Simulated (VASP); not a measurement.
Set up this calculation in VASP 6.6.1, as the native input.

```
Task                   : single point
Functional             : PBE
Potentials or basis    : VASP PAW PBE potentials, release 64 (Ta_sv_GW, Si, O)
Cutoff                 : 700 eV
k mesh                 : 6 × 6 × 2
Occupations            : gaussian, width 0.1 eV
Spin                   : collinear spin
Starting moments       : [1.0, 1.0, 0.0, 0.0, 0.0, 0.0] μB
Dipole correction      : no
Further INCAR settings : ALGO = Normal; EDIFF = 1e-06; NBANDS = 37
```

The structure of Ta2SiO3 lies in POSCAR:

```
Ta2SiO3
1.0
    2.7196641949      0.0000000000      0.0000000000
    0.0000000000      2.7196641949      0.0000000000
    0.0000000000      0.0000000000     12.4682957362
Ta Si O
2 1 3
Direct
    0.5000000000      0.5000000000      0.3848827452
    0.5000000000      0.5000000000      0.6151172548
    0.5000000000      0.5000000000      0.0000000000
    0.0000000000      0.0000000000      0.6963970722
    0.0000000000      0.0000000000      0.3036029278
    0.0000000000      0.0000000000      0.5000000000
```

The cell was generated, and may not be a known phase.

These files were run (other wordings do the same):

INCAR

```
PREC = Accurate
ENCUT = 700
EDIFF = 1E-6
ISMEAR = 0
SIGMA = 0.1
LREAL = F
LASPH = T
NELM = 200
ALGO = Normal
ISIF = 2
LWAVE = F
LCHARG = F
ISPIN = 2
MAGMOM = 1 1 0 0 0 0
LORBIT = 11
LMAXMIX = 4
GGA = PE
NBANDS = 37
GGA_COMPAT = F
```

KPOINTS

```
regular mesh
0
Gamma
  6 6 2
```

Potentials or basis: VASP PAW PBE potentials, release 64 (Ta_sv_GW, Si, O).

Launch:

```sh
$ cat potpaw_PBE.64/Ta_sv_GW/POTCAR potpaw_PBE.64/Si/POTCAR potpaw_PBE.64/O/POTCAR > POTCAR
$ mpirun -np 1 vasp_std > vasp.out
```

It gave:

```json
{
  "Pressure": "0.0 GPa",
  "Largest force": "0.017 eV/Å",
  "Net moment": "-0.07 μB per cell",
  "Valence electrons inside the program's atomic spheres": "Ta 11.62; Si 1.50; O 5.02, 4.99 (each value once)"
}
```

Caveat: the k points lie up to 0.39 Å⁻¹ apart.

Run time: 5.6 min on 1 thread of AMD EPYC 7R43 64-Core Processor (Zen 3) (shared host), peak memory 0.34 GiB.
